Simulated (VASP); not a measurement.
# GaSi11N15 (a cell with a defect) (vacancy hop of N beside Ga) in VASP: further runs

The runs below take GaSi11N15 (a cell with a defect) (vacancy hop of N beside Ga) through single point, with PBE.

All numbers are computed with VASP 6.6.1; they aren't measurements. Logs are shortened: lines on timing, memory, paths and dates and some standing lists are left out, and cuts for length are marked.

### Step 1. The cell of the first run

The cell holds a defect, 27 atoms: a = 7.663 Å, b = 7.663 Å, c = 5.852 Å, α = 90.00°, β = 90.00°, γ = 120.00°.

### Step 2. Single point, PBE

File INCAR:

```
PREC = Accurate
ENCUT = 520
EDIFF = 1E-6
ISMEAR = -1
SIGMA = 0.01
LREAL = False
LASPH = True
NELM = 120
ALGO = Normal
ISIF = 2
LWAVE = False
LCHARG = False
GGA = PE
NBANDS = 85
NELECT = 130.0
GGA_COMPAT = False
```

File KPOINTS:

```
Automatic mesh
0
Gamma
  1 1 1
```

File POSCAR:

```
GaSi11N15
1.0
    7.6633883300      0.0000000000      0.0000000000
   -3.8316941700      6.6366889800      0.0000000000
    0.0000000000      0.0000000000      5.8522780000
Si N Ga
11 15 1
Direct
    0.2188660131      0.8050041555      0.3616905545
    0.4048408792      0.2225959228      0.1258472080
    0.8052402678      0.5827848627      0.1258927308
    0.1800573518      0.4033366612      0.3695038792
    0.5917537811      0.7768187092      0.3648426750
    0.7748503186      0.1892022464      0.1258883944
    0.2188494804      0.8049829784      0.8900704825
    0.9259044602      0.7356468646      0.6258827644
    0.1801247590      0.4033795160      0.8822465265
    0.5917525162      0.7767986478      0.8869587909
    0.8150679908      0.0887725110      0.6259028446
    0.3339891940      0.6636536380      0.3864794702
    0.6599569207      0.3286523809      0.1259791319
    0.9563739065      0.6608880949      0.3655506469
    0.3032203792      0.9589374812      0.1258599319
    0.6609180551      0.6986640532      0.1259134290
    0.3372559396      0.3062161537      0.3578108192
    0.0342900122      0.3448540530      0.1258468835
    0.7012879802      0.0383941107      0.3680560218
    0.3340021761      0.6636817448      0.8652882021
    0.9563481896      0.6608748423      0.8862173687
    0.2068954773      0.9103750609      0.6258930311
    0.7290712013      0.7928024890      0.6258973020
    0.3376872105      0.3066221696      0.8938455326
    0.0475498324      0.2982646965      0.6259071570
    0.7012723274      0.0383834744      0.8837359865
    0.3262784076      0.1910557546      0.6258904385
```

Potentials or basis: VASP PAW PBE potentials, release 64 (Si, N, Ga_d).

Run with:

```console
$ cat potpaw_PBE.64/Si/POTCAR potpaw_PBE.64/N/POTCAR potpaw_PBE.64/Ga_d/POTCAR > POTCAR
$ mpirun -np 1 vasp_gam > vasp.out
```

OUTCAR:

```text
PREC = Accurate
   ENCUT = 520
   EDIFF = 1E-6
   ISMEAR = -1
   LREAL = False
   LASPH = True
   NELM = 120
   ISIF = 2
   GGA = PE
   NELECT = 130.0

 ion  position               nearest neighbor table
   1  0.219  0.805  0.362-  12 1.71  15 1.72  14 1.75  22 1.77   8 2.55   7 2.76   4 2.94   5 2.97
                             3 3.07   7 3.09   2 3.10
   2  0.405  0.223  0.126-  17 1.69  24 1.69  13 1.70  15 1.77   3 2.93   6 2.97  27 2.97  27 2.97
                             9 3.05   4 3.05   7 3.10   1 3.10
   3  0.805  0.583  0.126-  13 1.69  21 1.72  14 1.72  16 1.73   6 2.91   2 2.93  10 3.05   5 3.05
                             7 3.07   1 3.07   8 3.12   8 3.12
   4  0.180  0.403  0.370-  17 1.70  18 1.73  12 1.74  25 1.76  27 2.82   9 2.85   1 2.94   9 3.00
                             5 3.02  11 3.02   6 3.05   2 3.05
   5  0.592  0.777  0.365-  16 1.71  12 1.72  19 1.74  23 1.82  11 2.62  10 2.80   1 2.97   4 3.02
                             3 3.05  10 3.06   6 3.08   8 3.13
   6  0.775  0.189  0.126-  13 1.69  18 1.73  26 1.74  19 1.74   3 2.91   2 2.97   4 3.05   9 3.05
                             5 3.08  10 3.08  11 3.08  11 3.08
   7  0.219  0.805  0.890-  20 1.71  15 1.72  21 1.75  22 1.77   8 2.55   1 2.76   9 2.94  10 2.97
                             3 3.07   1 3.09   2 3.10
   8  0.926  0.736  0.626-  21 1.68  14 1.68  23 1.77  22 1.88   7 2.55   1 2.55   3 3.12   3 3.12
                             5 3.13  10 3.13
   9  0.180  0.403  0.882-  24 1.71  18 1.73  20 1.74  25 1.76  27 2.82   4 2.85   7 2.94   4 3.00
                            10 3.02  11 3.02   6 3.05   2 3.05
  10  0.592  0.777  0.887-  16 1.71  20 1.72  26 1.74  23 1.82  11 2.62   5 2.80   7 2.97   9 3.02
                             3 3.05   5 3.06   6 3.08   8 3.13
  11  0.815  0.089  0.626-  26 1.69  19 1.69  25 1.70  23 2.02   5 2.62  10 2.62   4 3.02   9 3.02
                             6 3.08   6 3.08
  12  0.334  0.664  0.386-   1 1.71   5 1.72   4 1.74
  13  0.660  0.329  0.126-   6 1.69   3 1.69   2 1.70
  14  0.956  0.661  0.366-   8 1.68   3 1.72   1 1.75
  15  0.303  0.959  0.126-   7 1.72   1 1.72   2 1.77
  16  0.661  0.699  0.126-   5 1.71  10 1.71   3 1.73
  17  0.337  0.306  0.358-   2 1.69   4 1.70  27 1.78
  18  0.034  0.345  0.126-   9 1.73   4 1.73   6 1.73
  19  0.701  0.038  0.368-  11 1.69   6 1.74   5 1.74
  20  0.334  0.664  0.865-   7 1.71  10 1.72   9 1.74
  21  0.956  0.661  0.886-   8 1.68   3 1.72   7 1.75
  22  0.207  0.910  0.626-   7 1.77   1 1.77  27 1.87   8 1.88
  23  0.729  0.793  0.626-   8 1.77   5 1.82  10 1.82  11 2.02
  24  0.338  0.307  0.894-   2 1.69   9 1.71  27 1.78
  25  0.048  0.298  0.626-  11 1.70   9 1.76   4 1.76
  26  0.701  0.038  0.884-  11 1.69   6 1.74  10 1.74
  27  0.326  0.191  0.626-  17 1.78  24 1.78  22 1.87   9 2.82   4 2.82   2 2.97   2 2.97

  LATTYP: Found a hexagonal cell.
 ALAT       =     7.6633883300
 C/A-ratio  =     0.7636671597

  Lattice vectors:

 A1 = (   7.6633883300,   0.0000000000,   0.0000000000)
 A2 = (  -3.8316941700,   6.6366889800,   0.0000000000)
 A3 = (   0.0000000000,   0.0000000000,   5.8522780000)

Analysis of symmetry for initial positions (statically):
=====================================================================
 Subroutine PRICEL returns:
 Original cell was already a primitive cell.

 Routine SETGRP: Setting up the symmetry group for a
 hexagonal supercell.

 Subroutine GETGRP returns: Found  1 space group operations
 (whereof  1 operations were pure point group operations)
 out of a pool of 24 trial point group operations.

The static configuration has the point symmetry C_1 .

Analysis of symmetry for dynamics (positions and initial velocities):
=====================================================================
 Subroutine PRICEL returns:
 Original cell was already a primitive cell.

 Routine SETGRP: Setting up the symmetry group for a
 hexagonal supercell.

 Subroutine GETGRP returns: Found  1 space group operations
 (whereof  1 operations were pure point group operations)
 out of a pool of 24 trial point group operations.

The dynamic configuration has the point symmetry C_1 .

 Subroutine INISYM returns: Found  1 space group operations
 (whereof  1 operations are pure point group operations),
 and found     1 'primitive' translations

----------------------------------------------------------------------------------------

                                     Primitive cell

  volume of cell :     297.6441

  direct lattice vectors                    reciprocal lattice vectors
     7.663388330  0.000000000  0.000000000     0.130490582  0.075338772  0.000000000
    -3.831694170  6.636688980  0.000000000     0.000000000  0.150677545  0.000000000
     0.000000000  0.000000000  5.852278000     0.000000000  0.000000000  0.170873632

  length of vectors
     7.663388330  7.663388339  5.852278000     0.150677545  0.150677545  0.170873632

  position of ions in fractional coordinates (direct lattice)
     0.218866013  0.805004156  0.361690555
     0.404840879  0.222595923  0.125847208
     0.805240268  0.582784863  0.125892731
     0.180057352  0.403336661  0.369503879
     0.591753781  0.776818709  0.364842675
     0.774850319  0.189202246  0.125888394
[... 19 lines left out ...]
     0.701272327  0.038383474  0.883735986
     0.326278408  0.191055755  0.625890439

  ion indices of the primitive-cell ions
   primitive index   ion index
                 1           1
                 2           2
                 3           3
                 4           4
                 5           5
                 6           6
[... 19 lines left out ...]
                26          26
                27          27

----------------------------------------------------------------------------------------

 KPOINTS: Automatic mesh

Automatic generation of k-mesh.
 Grid dimensions read from file:
 generate k-points for:    1    1    1

 Generating k-lattice:

  Cartesian coordinates                     Fractional coordinates (reciprocal lattice)
     0.130490582  0.075338772  0.000000000     1.000000000  0.000000000  0.000000000
     0.000000000  0.150677545  0.000000000     0.000000000  1.000000000  0.000000000
     0.000000000  0.000000000  0.170873632     0.000000000  0.000000000  1.000000000

  Length of vectors
     0.150677545  0.150677545  0.170873632

  Shift w.r.t. Gamma in fractional coordinates (k-lattice)
     0.000000000  0.000000000  0.000000000

 Subroutine IBZKPT returns following result:
 ===========================================

 Found      1 irreducible k-points:

 Following reciprocal coordinates:
            Coordinates               Weight
  0.000000  0.000000  0.000000      1.000000
   k-points           NKPTS =      1   k-points in BZ     NKDIM =      1   number of bands    NBANDS=     85
   number of dos      NEDOS =    301   number of ions     NIONS =     27
   total plane-waves  NPLWV = 172800
   dimension x,y,z NGX =    60 NGY =   60 NGZ =   48
   dimension x,y,z NGXF=   120 NGYF=  120 NGZF=   96
   ions per type =              11  15   1
   NGX,Y,Z   is equivalent  to a cutoff of  13.02, 13.02, 13.64 a.u.
   NGXF,Y,Z  is equivalent  to a cutoff of  26.03, 26.03, 27.27 a.u.
 SYSTEM =  unknown system
   PREC   = accura    normal or accurate (medium, high low for compatibility)
   ISTART =      0    job   : 0-new  1-cont  2-samecut
   ICHARG =      2    charge: 1-file 2-atom 10-const
   ISPIN  =      1    spin polarized calculation?
   LNONCOLLINEAR =      F non collinear calculations
   LSORBIT =      F    spin-orbit coupling
   LASPH  =      T    aspherical Exc in radial PAW
   ENCUT  =  520.0 eV  38.22 Ry    6.18 a.u.  14.25 14.25 10.88*2*pi/ulx,y,z
   NELM   =    120;   NELMIN=  2; NELMDL= -5     # of ELM steps
   EDIFF  = 0.1E-05   stopping-criterion for ELM
   LREAL  =      F    real-space projection
   EDIFFG = 0.1E-04   stopping-criterion for IOM
   NSW    =      0    number of steps for IOM
   IBRION =     -1    ionic relax: 0-MD 1-quasi-New 2-CG
   NFREE  =      0    steps in history (QN), initial steepest desc. (CG)
   ISIF   =      2    stress and relaxation
   ISYM   =      2    0-nonsym 1-usesym 2-fastsym
   POTIM  = 0.5000    time-step for ionic-motion
   TEBEG  =    0.0;   TEEND  =   0.0 temperature during run
   PSTRESS=    0.0 pullay stress
   NELECT =     130.0000    total number of electrons
   NUPDOWN=      -1.0000    fix difference up-down
   EMIN   =  10.00;   EMAX   =-10.00  energy-range for DOS
   EFERMI =   0.00;   METHOD = LEGACY
   ISMEAR =    -1;   SIGMA  =   0.01  broadening in eV -4-tet -1-fermi 0-gaus
   EFERMI_NEDOS =   21; number of points for ismear=-14 and -15
   IALGO  =     38    algorithm
   IMIX   =      4    mixing-type and parameters
     AMIX     =   0.40;   BMIX     =  1.00
     AMIX_MAG =   1.60;   BMIX_MAG =  1.00
  volume/ion in A,a.u.               =      11.02        74.39
  Fermi-wavevector in a.u.,A,eV,Ry     =   1.242101  2.347230 20.991267  1.542815
  Thomas-Fermi vector in A             =   2.376470
   LORBIT       =      0    0 simple, 1 ext, 2 COOP (PROOUT), +10 PAW based schemes
   GGA     = PE    functional components
   LHFCALC =     F    Hartree Fock is set to
   AEXX    =    0.0000 exact exchange contribution
   IVDW    =     0    specifies the selected vdW correction
   LEPSILON=     F    determine dielectric tensor
   LRPA    =     F    only Hartree local field effects (RPA)
 non-spin polarized calculation
  energy-cutoff  :      520.00
  volume of cell :      297.64
 maximum number of plane-waves:      3980
 NGX is ok and might be reduce to    60
   NGX = 29   NGY = 29   NGZ = 21

 number of electron     129.9999993 magnetization

 Free energy of the ion-electron system (eV)
  ---------------------------------------------------
  ext. energy  EPLUGINS =         0.00000000
  ---------------------------------------------------
  free energy    TOTEN  =      -223.53899076 eV

  energy without entropy =     -223.53899076  energy(sigma->0) =     -223.53899076

 E-fermi :   6.0841     XC(G=0): -10.3976

 val. band max:        5.8299782109   @ k =   0.0000   0.0000   0.0000
 cond. band min:       9.2743831929   @ k =   0.0000   0.0000   0.0000
 fundamental gap:      3.4444049821
 Fermi energy:         6.0841002146

 k-point     1 :       0.0000    0.0000    0.0000
  band No.  band energies     occupation
      1     -12.2080      2.00000
      2     -11.3643      2.00000
      3     -10.7374      2.00000
      4      -9.8918      2.00000
      5      -9.6041      2.00000
      6      -9.5692      2.00000
[... 69 lines left out ...]
     76      12.2748      0.00000
     77      12.4045      0.00000
 [bands above 77 left out]

------------------------ aborting loop because EDIFF is reached ----------------------------------------

  FORCE on cell =-STRESS in cart. coord.  units (eV):
  Direction    XX          YY          ZZ          XY          YZ          ZX
  --------------------------------------------------------------------------------------
  -------------------------------------------------------------------------------------
  Total      -13.0001511     -9.9690441     15.6768702     -5.0196728      0.0119864      0.0093311
  in kB      -69.9780338    -53.6619995     84.3864462    -27.0202117      0.0645214      0.0502278
  external PRESSURE =     -13.0845290 kB  Pullay stress =       0.0000000 kB

 VOLUME and BASIS-vectors are now :
 -----------------------------------------------------------------------------
  energy-cutoff  :      520.00
  volume of cell :      297.64
      direct lattice vectors                 reciprocal lattice vectors
     7.663388330  0.000000000  0.000000000     0.130490582  0.075338772  0.000000000
    -3.831694170  6.636688980  0.000000000     0.000000000  0.150677545  0.000000000
     0.000000000  0.000000000  5.852278000     0.000000000  0.000000000  0.170873632

 POSITION                                       TOTAL-FORCE (eV/Angst)
 -----------------------------------------------------------------------------------
     -1.40727      5.34256      2.11671        -0.004531      0.001367      0.010611
      2.24953      1.47730      0.73649         0.005221      0.004205      0.000429
      3.93782      3.86776      0.73676         0.002608      0.004731      0.000352
     -0.16561      2.67682      2.16244         0.003211     -0.000539      0.008316
      1.55831      5.15550      2.13516         0.002731     -0.000314     -0.000363
      5.21301      1.25568      0.73673        -0.005404     -0.003902      0.000171
[... 19 lines left out ...]
      5.22705      0.25474      5.17187         0.008888      0.007128      0.012808
      1.76833      1.26798      3.66288        -0.020361      0.037637     -0.000097
 -----------------------------------------------------------------------------------
    total drift:                                0.000121      0.000113      0.000953

  FREE ENERGIE OF THE ION-ELECTRON SYSTEM (eV)
  ---------------------------------------------------
  free  energy   TOTEN  =      -223.5389907565 eV

  energy  without entropy=     -223.5389907565  energy(sigma->0) =     -223.53899076
```

Wall time 43 s (1 thread of Intel Xeon Platinum 8375C at 2.90GHz (Ice Lake), shared host); peak memory 0.42 GiB.

Results:

```
Free energy   : -223.5390 eV
Largest force : 0.053 eV/Å
```

Forces on the atoms (eV/Å):
```
Si  -0.005  0.001  0.011
Si   0.005  0.004  0.000
Si   0.003  0.005  0.000
Si   0.003 -0.001  0.008
Si   0.003  0.000  0.000
Si  -0.005 -0.004  0.000
Si  -0.005  0.002 -0.011
Si  -0.011 -0.004  0.000
Si   0.004  0.000 -0.009
Si   0.002  0.000  0.000
Si  -0.008  0.020  0.000
N   -0.002 -0.005 -0.002
N    0.001 -0.007  0.000
N   -0.009  0.000 -0.023
N   -0.005  0.017  0.000
N    0.014 -0.004  0.000
N    0.011 -0.036  0.036
N   -0.004 -0.011  0.000
N    0.009  0.007 -0.012
N   -0.003 -0.005  0.002
N   -0.009 -0.001  0.023
N    0.016  0.022  0.000
N   -0.001 -0.011  0.000
N    0.010 -0.038 -0.036
N   -0.002  0.005  0.000
N    0.009  0.007  0.013
Ga  -0.020  0.038  0.000
```

Caveat: the k points lie up to 1.07 Å⁻¹ apart; the cell carries a net charge on a neutralising background, which shifts energy and pressure; the cell is charged against a uniform background, so pressure and absolute levels hang on convention.

[end of part 1 of 3]
